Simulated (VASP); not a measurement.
# PdPtSe2 (P-4m2) in VASP: further runs

Runs on PdPtSe2. Level: PBE. Tasks: relaxation of cell and atoms, single point.

Program: VASP 6.6.1. These are calculated values, not measurements. Logs are shortened: lines on timing, memory, paths and dates and some standing lists are left out, and cuts for length are marked.

## 1. The cell of the first run

Symmetry: P-4m2, No. 115, tetragonal system. Conventional cell: a = 4.074 Å, b = 4.074 Å, c = 5.749 Å, α = 90.00°, β = 90.00°, γ = 90.00°. Pd (site symmetry -4m2) has 4 Se at 2.48 Å within 3.3 Å. Within 3.3 Å of Pt (site symmetry -4m2) lie 4 Se at 2.50 Å. Se (site symmetry 2mm) has 2 Pd at 2.48 Å and 2 Pt at 2.50 Å within 3.3 Å.

The cell was generated, and may not be a known phase.

## 2. Relaxation of cell and atoms, PBE

INCAR

```
PREC     = Accurate       # precision mode
ENCUT    = 500            # plane-wave cutoff, eV
EDIFF    = 1E-7           # SCF threshold, eV
ISMEAR   = 0              # smearing method
SIGMA    = 0.15           # smearing width, eV
LREAL    = F              # projectors in reciprocal space
LASPH    = T              # aspherical terms in the spheres
NELM     = 120            # most SCF steps
ALGO     = Normal         # electronic algorithm
ISIF     = 3              # what is computed and relaxed
LWAVE    = F              # write WAVECAR
LCHARG   = F              # write CHGCAR
GGA      = PE             # functional
IBRION   = 2              # ionic algorithm
NSW      = 36             # ionic steps
EDIFFG   = -0.08          # ionic threshold
GGA_COMPAT= F            
NELMIN   = 4
```

KPOINTS

```
regular mesh
0
Gamma
  4 4 3
```

POSCAR

```
PdPtSe2
1.0
    4.0735801800      0.0000000000      0.0000000000
    0.0000000000      4.0735801800      0.0000000000
    0.0000000000      0.0000000000      5.7490538500
Pd Pt Se
1 1 2
Direct
    0.5000000000      0.5000000000      0.5000000000
    0.0000000000      0.0000000000      0.0000000000
    0.0000000000      0.5000000000      0.2530086300
    0.5000000000      0.0000000000      0.7469913700
```

Potentials or basis: VASP PAW PBE potentials, release 64 (Pd, Pt, Se).

Run with:

```sh
$ cat potpaw_PBE.64/Pd/POTCAR potpaw_PBE.64/Pt/POTCAR potpaw_PBE.64/Se/POTCAR > POTCAR
$ mpirun -np 1 vasp_std > vasp.out
```

OUTCAR:

```text
PREC = Accurate
   ENCUT = 500
   EDIFF = 1E-7
   ISMEAR = 0
   LREAL = F
   LASPH = T
   NELM = 120
   ISIF = 3
   GGA = PE
   IBRION = 2
   NSW = 36
   EDIFFG = -0.08
   NELMIN = 4

 ion  position               nearest neighbor table
   1  0.500  0.500  0.500-   3 2.48   4 2.48   4 2.48   3 2.48
   2  0.000  0.000  0.000-   3 2.50   4 2.50   3 2.50   4 2.50
   3  0.000  0.500  0.253-   1 2.48   1 2.48   2 2.50   2 2.50
   4  0.500  0.000  0.747-   1 2.48   1 2.48   2 2.50   2 2.50

  LATTYP: Found a simple tetragonal cell.
 ALAT       =     4.0735801800
 C/A-ratio  =     1.4113024897

  Lattice vectors:

 A1 = (   4.0735801800,   0.0000000000,   0.0000000000)
 A2 = (   0.0000000000,   4.0735801800,   0.0000000000)
 A3 = (   0.0000000000,   0.0000000000,   5.7490538500)

Analysis of symmetry for initial positions (statically):
=====================================================================
 Subroutine PRICEL returns:
 Original cell was already a primitive cell.

 Routine SETGRP: Setting up the symmetry group for a
 simple tetragonal supercell.

 Subroutine GETGRP returns: Found  8 space group operations
 (whereof  8 operations were pure point group operations)
 out of a pool of 16 trial point group operations.

The static configuration has the point symmetry D_2d.

Analysis of symmetry for dynamics (positions and initial velocities):
=====================================================================
 Subroutine PRICEL returns:
 Original cell was already a primitive cell.

 Routine SETGRP: Setting up the symmetry group for a
 simple tetragonal supercell.

 Subroutine GETGRP returns: Found  8 space group operations
 (whereof  8 operations were pure point group operations)
 out of a pool of 16 trial point group operations.

The dynamic configuration has the point symmetry D_2d.

 Subroutine INISYM returns: Found  8 space group operations
 (whereof  8 operations are pure point group operations),
 and found     1 'primitive' translations

----------------------------------------------------------------------------------------

                                     Primitive cell

  volume of cell :      95.4001

  direct lattice vectors                    reciprocal lattice vectors
     4.073580180  0.000000000  0.000000000     0.245484305  0.000000000  0.000000000
     0.000000000  4.073580180  0.000000000     0.000000000  0.245484305  0.000000000
     0.000000000  0.000000000  5.749053850     0.000000000  0.000000000  0.173941665

  length of vectors
     4.073580180  4.073580180  5.749053850     0.245484305  0.245484305  0.173941665

  position of ions in fractional coordinates (direct lattice)
     0.500000000  0.500000000  0.500000000
     0.000000000  0.000000000  0.000000000
     0.000000000  0.500000000  0.253008630
     0.500000000  0.000000000  0.746991370

  ion indices of the primitive-cell ions
   primitive index   ion index
                 1           1
                 2           2
                 3           3
                 4           4

----------------------------------------------------------------------------------------

 KPOINTS: regular mesh

Automatic generation of k-mesh.
 Grid dimensions read from file:
 generate k-points for:    4    4    3

 Generating k-lattice:

  Cartesian coordinates                     Fractional coordinates (reciprocal lattice)
     0.061371076  0.000000000  0.000000000     0.250000000  0.000000000  0.000000000
     0.000000000  0.061371076  0.000000000     0.000000000  0.250000000  0.000000000
     0.000000000  0.000000000  0.057980555     0.000000000  0.000000000  0.333333333

  Length of vectors
     0.061371076  0.061371076  0.057980555

  Shift w.r.t. Gamma in fractional coordinates (k-lattice)
     0.000000000  0.000000000  0.000000000

 Subroutine IBZKPT returns following result:
 ===========================================

 Found     12 irreducible k-points:

 Following reciprocal coordinates:
            Coordinates               Weight
  0.000000  0.000000  0.000000      1.000000
  0.250000  0.000000  0.000000      4.000000
  0.500000  0.000000  0.000000      2.000000
  0.250000  0.250000  0.000000      4.000000
  0.500000  0.250000  0.000000      4.000000
  0.500000  0.500000  0.000000      1.000000
  0.000000  0.000000  0.333333      2.000000
  0.250000  0.000000  0.333333      8.000000
  0.500000  0.000000  0.333333      4.000000
  0.250000  0.250000  0.333333      8.000000
  0.500000  0.250000  0.333333      8.000000
  0.500000  0.500000  0.333333      2.000000
   k-points           NKPTS =     12   k-points in BZ     NKDIM =     12   number of bands    NBANDS=     20
   number of dos      NEDOS =    301   number of ions     NIONS =      4
   total plane-waves  NPLWV =  37800
   dimension x,y,z NGX =    30 NGY =   30 NGZ =   42
   dimension x,y,z NGXF=    60 NGYF=   60 NGZF=   84
   ions per type =               1   1   2
   NGX,Y,Z   is equivalent  to a cutoff of  12.24, 12.24, 12.15 a.u.
   NGXF,Y,Z  is equivalent  to a cutoff of  24.49, 24.49, 24.29 a.u.
 SYSTEM =  unknown system
   PREC   = accura    normal or accurate (medium, high low for compatibility)
   ISTART =      0    job   : 0-new  1-cont  2-samecut
   ICHARG =      2    charge: 1-file 2-atom 10-const
   ISPIN  =      1    spin polarized calculation?
   LNONCOLLINEAR =      F non collinear calculations
   LSORBIT =      F    spin-orbit coupling
   LASPH  =      T    aspherical Exc in radial PAW
   ENCUT  =  500.0 eV  36.75 Ry    6.06 a.u.   7.43  7.43 10.48*2*pi/ulx,y,z
   NELM   =    120;   NELMIN=  4; NELMDL= -5     # of ELM steps
   EDIFF  = 0.1E-06   stopping-criterion for ELM
   LREAL  =      F    real-space projection
   EDIFFG = -.8E-01   stopping-criterion for IOM
   NSW    =     36    number of steps for IOM
   IBRION =      2    ionic relax: 0-MD 1-quasi-New 2-CG
   NFREE  =      1    steps in history (QN), initial steepest desc. (CG)
   ISIF   =      3    stress and relaxation
   ISYM   =      2    0-nonsym 1-usesym 2-fastsym
   POTIM  = 0.5000    time-step for ionic-motion
   TEBEG  =    0.0;   TEEND  =   0.0 temperature during run
   PSTRESS=    0.0 pullay stress
   NELECT =      32.0000    total number of electrons
   NUPDOWN=      -1.0000    fix difference up-down
   EMIN   =  10.00;   EMAX   =-10.00  energy-range for DOS
   EFERMI =   0.00;   METHOD = LEGACY
   ISMEAR =     0;   SIGMA  =   0.15  broadening in eV -4-tet -1-fermi 0-gaus
   EFERMI_NEDOS =   21; number of points for ismear=-14 and -15
   IALGO  =     38    algorithm
   IMIX   =      4    mixing-type and parameters
     AMIX     =   0.40;   BMIX     =  1.00
     AMIX_MAG =   1.60;   BMIX_MAG =  1.00
  volume/ion in A,a.u.               =      23.85       160.95
  Fermi-wavevector in a.u.,A,eV,Ry     =   1.137475  2.149516 17.603889  1.293849
  Thomas-Fermi vector in A             =   2.274180
   LORBIT       =      0    0 simple, 1 ext, 2 COOP (PROOUT), +10 PAW based schemes
   GGA     = PE    functional components
   LHFCALC =     F    Hartree Fock is set to
   AEXX    =    0.0000 exact exchange contribution
   IVDW    =     0    specifies the selected vdW correction
   LEPSILON=     F    determine dielectric tensor
   LRPA    =     F    only Hartree local field effects (RPA)
 conjugate gradient relaxation of ions
 non-spin polarized calculation
 Gauss-broadening in eV      SIGMA  =   0.15
  energy-cutoff  :      500.00
  volume of cell :       95.40
 maximum number of plane-waves:      2461
 NGX is ok and might be reduce to    30

--------------------------------------- Ionic step        1  -------------------------------------------

 number of electron      32.0000004 magnetization

 Free energy of the ion-electron system (eV)
  ---------------------------------------------------
  ext. energy  EPLUGINS =         0.00000000
  ---------------------------------------------------
  free energy    TOTEN  =       -18.49658325 eV

  energy without entropy =      -18.43353966  energy(sigma->0) =      -18.46506146

------------------------ aborting loop because EDIFF is reached ----------------------------------------

  FORCE on cell =-STRESS in cart. coord.  units (eV):
  Direction    XX          YY          ZZ          XY          YZ          ZX
  --------------------------------------------------------------------------------------
  -------------------------------------------------------------------------------------
  Total       -1.2600485     -1.2600485     -2.0101900      0.0000000      0.0000000      0.0000000
  in kB      -21.1616214    -21.1616214    -33.7597157      0.0000000      0.0000000      0.0000000
  external PRESSURE =     -25.3609862 kB  Pullay stress =       0.0000000 kB
[... 95 lines left out ...]
  FREE ENERGIE OF THE ION-ELECTRON SYSTEM (eV)
  ---------------------------------------------------
  free  energy   TOTEN  =       -18.5310913584 eV

  energy  without entropy=      -18.4690664809  energy(sigma->0) =      -18.50007892

 E-fermi :   4.6506     XC(G=0):  -9.9439

 val. band max:        4.4790448844   @ k =   0.2500   0.2500   0.0000
 cond. band min:       4.6609733335   @ k =   0.5000   0.0000   0.0000
 fundamental gap:      0.1819284490
 Fermi energy:         4.6505594950

 k-point     1 :       0.0000    0.0000    0.0000
  band No.  band energies     occupation
      1      -9.6162      2.00000
      2      -8.6892      2.00000
      3      -0.8778      2.00000
      4      -0.4212      2.00000
      5      -0.4212      2.00000
      6      -0.2366      2.00000
[... 265 lines left out ...]
     19      10.7577      0.00000
     20      10.7577      0.00000

 E-fermi :   4.7799     XC(G=0):  -9.9973

 val. band max:        4.6201483815   @ k =   0.5000   0.2500   0.0000
 cond. band min:       4.8302003377   @ k =   0.5000   0.0000   0.0000
 fundamental gap:      0.2100519562
 Fermi energy:         4.7799226919

 k-point     1 :       0.0000    0.0000    0.0000
  band No.  band energies     occupation
      1      -9.5507      2.00000
      2      -8.5987      2.00000
      3      -0.7621      2.00000
      4      -0.3213      2.00000
      5      -0.3213      2.00000
      6      -0.1287      2.00000
[... 265 lines left out ...]
     19      10.9465      0.00000
     20      10.9465      0.00000

[... ionic steps 4 to 17 ...]

--------------------------------------- Ionic step       18  -------------------------------------------

 number of electron      31.9999991 magnetization

------------------------ aborting loop because EDIFF is reached ----------------------------------------
[... 71 lines left out ...]
--------------------------------------- Ionic step       20  -------------------------------------------

 number of electron      31.9999989 magnetization

 Free energy of the ion-electron system (eV)
  ---------------------------------------------------
  ext. energy  EPLUGINS =         0.00000000
  ---------------------------------------------------
  free energy    TOTEN  =       -18.64696188 eV

  energy without entropy =      -18.62784876  energy(sigma->0) =      -18.63740532

 E-fermi :   5.0573     XC(G=0): -10.1120

 val. band max:        5.0079557789   @ k =   0.5000   0.0000   0.0000
 cond. band min:       5.1802027425   @ k =   0.5000   0.2500   0.3333
 fundamental gap:      0.1722469636
 Fermi energy:         5.0572643100

 k-point     1 :       0.0000    0.0000    0.0000
  band No.  band energies     occupation
      1      -9.4090      2.00000
      2      -8.4202      2.00000
      3      -0.6584      2.00000
      4      -0.1334      2.00000
      5      -0.1334      2.00000
      6       0.0116      2.00000
[... 296 lines left out ...]
  FREE ENERGIE OF THE ION-ELECTRON SYSTEM (eV)
  ---------------------------------------------------
  free  energy   TOTEN  =       -18.6469618753 eV

  energy  without entropy=      -18.6278487587  energy(sigma->0) =      -18.63740532

 reached required accuracy - stopping structural energy minimisation
```

It took 5.4 min on 1 thread of Intel Xeon (Emerald Rapids), shared host; peak memory 0.22 GiB.

What came out:

```yaml
Free_energy: -18.6470 eV
Relaxed_volume: 22.59 Å³/atom
Relaxed_cell: a = 4.303 Å, b = 4.303 Å, c = 4.882 Å, α = 90.00°, β = 90.00°, γ = 90.00°
Space_group_after_relaxing_to_0.1_Å: P-4m2 (No. 115)
Energy_gained_by_relaxing: 37.6 meV/atom
Ionic_steps: 20
Pressure_after_relaxing: 0.1 GPa
Largest_force_after_relaxing: 0.056 eV/Å
Band_gap_on_the_k_mesh: zero (bands 16 and 17 overlap by 1.96 eV)
```

Forces on the atoms (eV/Å):
```
Pd   0.000  0.000  0.000
Pt   0.000  0.000  0.000
Se   0.000  0.000 -0.056
Se   0.000  0.000  0.056
```

The path:
```csv
step,energy change (eV),largest force (eV/Å),pressure (GPa),volume (Å³)
1,0.0000,0.3922,-2.54,95.40
2,-0.0247,0.1762,2.24,90.28
3,-0.0345,0.2581,0.45,92.00
4,-0.0452,0.1560,0.34,92.20
5,-0.0621,0.1141,0.07,92.76
6,-0.0630,0.1914,0.00,92.92
7,-0.0761,0.1806,-0.34,93.13
8,-0.1092,0.2255,-1.48,93.51
9,-0.0638,0.0690,-3.97,93.11
10,-0.1184,0.2193,-2.00,93.56
11,-0.1234,0.2166,-1.91,93.28
12,-0.1343,0.1991,-1.61,92.42
13,-0.1334,0.1011,-0.95,90.62
14,-0.1374,0.1647,-1.30,91.54
15,-0.1416,0.1750,-0.88,91.17
16,-0.1459,0.1917,-0.02,90.43
17,-0.1462,0.1958,0.23,90.23
18,-0.1473,0.1718,0.21,90.24
19,-0.1498,0.0980,0.16,90.29
20,-0.1504,0.0559,0.07,90.37
```

Final structure:
```yaml
crystal:
  lattice:
    - [4.30254, 0.00000, 0.00000]
    - [0.00000, 4.30254, 0.00000]
    - [0.00000, 0.00000, 4.88197]
  atoms:
    - { symbol: Pd, position: [0.50000, 0.50000, 0.50000] }
    - { symbol: Pt, position: [0.00000, 0.00000, 0.00000] }
    - { symbol: Se, position: [0.00000, 0.50000, 0.24533] }
    - { symbol: Se, position: [0.50000, 0.00000, 0.75467] }
```

Caveat: the k points lie up to 0.43 Å⁻¹ apart in the final cell, too coarse for converged energies and pressures of a metal; a cell axis changed by over 15 % at a fixed basis, so the end point is rough; spin-orbit coupling is left out, which moves the levels of the heavy elements; the relaxation stopped at a loose force limit of 0.08 eV/Å, so its end isn't a converged minimum.

## 3. Single point, PBE

This run uses another cell than the first one, of 22.73 Å³/atom.

INCAR

```
PREC = Accurate
ENCUT = 500
EDIFF = 1E-6
ISMEAR = 0
SIGMA = 0.15
LREAL = F
LASPH = T
NELM = 120
ALGO = Normal
ISIF = 2
LWAVE = F
LCHARG = F
GGA = PE
NBANDS = 24
GGA_COMPAT = F
```

KPOINTS is that of step 2.

POSCAR

```
PdPtSe2
1.0
    4.3025129994      0.0000000000      0.0000000000
    0.0000000000      4.3025129994      0.0000000000
    0.0000000000      0.0000000000      4.9124261674
Pd Pt Se
1 1 2
Direct
    0.5000000000      0.5000000000      0.5000000000
    0.0000000000      0.0000000000      0.0000000000
    0.0000000000      0.5000000000      0.2422673035
    0.5000000000      0.0000000000      0.7577326965
```

Potentials or basis: VASP PAW PBE potentials, release 64 (Pd, Pt, Se).

Run with:

```sh
$ cat potpaw_PBE.64/Pd/POTCAR potpaw_PBE.64/Pt/POTCAR potpaw_PBE.64/Se/POTCAR > POTCAR
$ mpirun -np 1 vasp_std > vasp.out
```

It took 39 s on 1 thread of Intel Xeon 8481C, shared host; peak memory 0.2 GiB.

The run converged. Its results:

- Free energy: -18.6447 eV
- Pressure: -0.3 GPa
- Largest force: 0.065 eV/Å
- Band gap on the k mesh: zero (bands 16 and 17 overlap by 1.99 eV)

Forces in eV/Å, atoms in the order of the input:
```
Pd   0.000  0.000  0.000
Pt   0.000  0.000  0.000
Se   0.000  0.000  0.065
Se   0.000  0.000 -0.065
```

Stress tensor (GPa, compression positive):
```
-0.16  0.00  0.00
 0.00 -0.16  0.00
 0.00  0.00 -0.51
```

Levels at points of the mesh, in eV from the Fermi level:
```tsv
k point	band 13	band 14	band 15	band 16	band 17	band 18	band 19	band 20
(0.00, 0.00, 0.00)	-1.58	-1.41	-1.41	1.43	1.70	1.70	2.01	3.78
(0.50, 0.00, 0.00)	-1.57	-1.57	-0.37	-0.02	0.38	0.47	4.25	5.15
(0.50, 0.50, 0.00)	-2.10	-1.89	-1.65	-1.65	-0.56	-0.40	4.76	4.76
```

Caveat: the k points lie up to 0.43 Å⁻¹ apart, too coarse for converged energies and pressures of a metal; spin-orbit coupling is left out, which moves the levels of the heavy elements.

The gap in the log of VASP goes by the Fermi energy; the results here count the filled bands.